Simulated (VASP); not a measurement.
**CmBrN: single point with PBE**

Crystal: CmBrN.

```xyz
6
Lattice="4.2023 0.0000 0.0000 0.0000 4.2023 0.0000 0.0000 0.0000 7.4087" Properties=species:S:1:pos:R:3 pbc="T T T"
Cm    2.1011    0.0000    1.5247
Cm    0.0000    2.1011    5.8840
N     0.0000    0.0000    0.0000
N     2.1011    2.1011    0.0000
Br    2.1011    0.0000    4.8134
Br    0.0000    2.1011    2.5953
```

```yaml
Program: VASP 6.6.1
Task: single point
Functional: PBE
Potentials_or_basis: VASP PAW PBE potentials, release 64 (Cm, N, Br)
Cutoff: 520 eV
k_mesh: 6 × 6 × 4
Occupations: gaussian, width 0.05 eV
Spin: collinear spin
Starting_moments: "[6.0, 6.0, 0.0, 0.0, 0.0, 0.0] μB"
```

```json
{
  "Pressure": "-9.7 GPa",
  "Largest force": "3.626 eV/Å",
  "Net moment": "12.05 μB per cell",
  "Site moments": "Cm +6.59; N -0.58; Br -0.03 μB",
  "Valence electrons inside the program's atomic spheres": "Cm 15.97; N 3.49; Br 4.90"
}
```

Forces on the atoms (eV/Å):
```
Cm   0.000  0.000 -3.626
Cm   0.000  0.000  3.626
N    0.000  0.000  0.000
N    0.000  0.000  0.000
Br   0.000  0.000 -0.824
Br   0.000  0.000  0.824
```

Stress tensor (GPa, compression positive):
```
-9.70  0.00  0.00
 0.00 -9.70  0.00
 0.00  0.00 -9.84
```

Levels at points of the mesh, in eV from the Fermi level:
Spin up:
```tsv
k point	band 34	band 35	band 36	band 37	band 38	band 39
(0.00, 0.00, 0.00)	-1.13	-1.13	-0.26	1.37	1.37	2.33
(0.50, 0.00, 0.00)	-0.59	-0.28	-0.28	0.24	0.24	3.29
(0.50, 0.50, 0.00)	-1.32	0.00	0.00	1.57	1.57	4.52
(0.00, 0.00, 0.50)	-1.18	-1.18	-0.92	1.44	1.44	2.92
(0.50, 0.00, 0.50)	-0.12	-0.07	-0.07	0.25	0.25	3.40
(0.50, 0.50, 0.50)	-0.80	-0.09	-0.09	1.57	1.57	3.71
```
Spin down:
| k point | band 20 | band 21 | band 22 | band 23 | band 24 | band 25 | band 26 | band 27 | band 28 | band 29 |
| --- | --- | --- | --- | --- | --- | --- | --- | --- | --- | --- |
| (0.00, 0.00, 0.00) | -2.31 | -1.77 | -0.61 | -0.04 | -0.04 | 1.50 | 1.78 | 1.88 | 1.92 | 1.92 |
| (0.50, 0.00, 0.00) | -1.51 | -1.45 | -1.45 | -0.85 | -0.85 | 1.96 | 1.96 | 2.00 | 2.00 | 2.05 |
| (0.50, 0.50, 0.00) | -2.46 | -0.76 | -0.76 | -0.14 | -0.14 | 1.84 | 1.84 | 1.98 | 1.98 | 1.98 |
| (0.00, 0.00, 0.50) | -2.30 | -1.80 | -1.53 | -0.09 | -0.09 | 1.57 | 1.78 | 1.90 | 1.91 | 1.96 |
| (0.50, 0.00, 0.50) | -1.36 | -1.11 | -1.11 | -0.86 | -0.86 | 1.91 | 1.91 | 2.03 | 2.03 | 2.04 |
| (0.50, 0.50, 0.50) | -1.68 | -0.88 | -0.88 | -0.14 | -0.14 | 1.88 | 1.88 | 1.91 | 1.91 | 1.94 |

Run time: 6.6 min on 1 thread of Intel(R) Xeon(R) 6975P-C (Granite Rapids), with other jobs on the host, peak memory 0.47 GiB.

Caveat: the magnetic or orbital state may not be the lowest; the cell stands under tension; spin-orbit coupling is left out, which moves the levels of the heavy elements; forces of over 1 eV/Å act on the atoms, so gaps and moduli don't describe the material at rest. With open d or f shells a metallic result of PBE can be an artefact of self-interaction; +U or a hybrid may open a gap.
